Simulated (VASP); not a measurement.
Crystal: YbB2.

```
Yb B
1.0
     3.25030    0.00000    0.00000
    -1.62515    2.81484    0.00000
     0.00000    0.00000    3.73150
Yb B
1 2
Direct
  0.00000 0.00000 0.00000
  0.33333 0.66667 0.50000
  0.66667 0.33333 0.50000
```

Base run:

```yaml
Program: VASP 6.6.1
Functional: LDA
Potentials_or_basis: VASP PAW PBE potentials, release 64 (Yb, B)
Cutoff: 600 eV
k_mesh: 7 × 7 × 6
Occupations: fermi-dirac, width 0.3 eV
Spin: no spin polarisation
```

Its results: band gap on the k mesh zero (bands 15 and 16 overlap by 1.39 eV); pressure -6.3 GPa.

Question: The run is repeated on the same cell with these changes: occupations from fermi-dirac, width 0.3 eV to fermi-dirac, width 0.5 eV. What comes out?

Answer: Band gap on the k mesh zero (bands 15 and 16 overlap by 1.40 eV); pressure -26.7 GPa.

Caveats: so wide a smearing shifts energies and pressures; the PAW data sets were made with another functional, which shifts forces and pressure a little; spin-orbit coupling is left out, which moves the levels of the heavy elements; the stress differs along the axes, from -9 to -2 GPa (at least some runs); the stress differs along the axes, from -29 to -22 GPa (at least some runs).

Of two timed runs behind this (LDA single point; inputs of 3 atoms), the shorter took 85 s of wall time and the longer 2 min, on one MPI rank of Intel Xeon 8481C. Launch command: `mpirun -np 1 vasp_std > vasp.out`. The hosts were shared with other jobs.
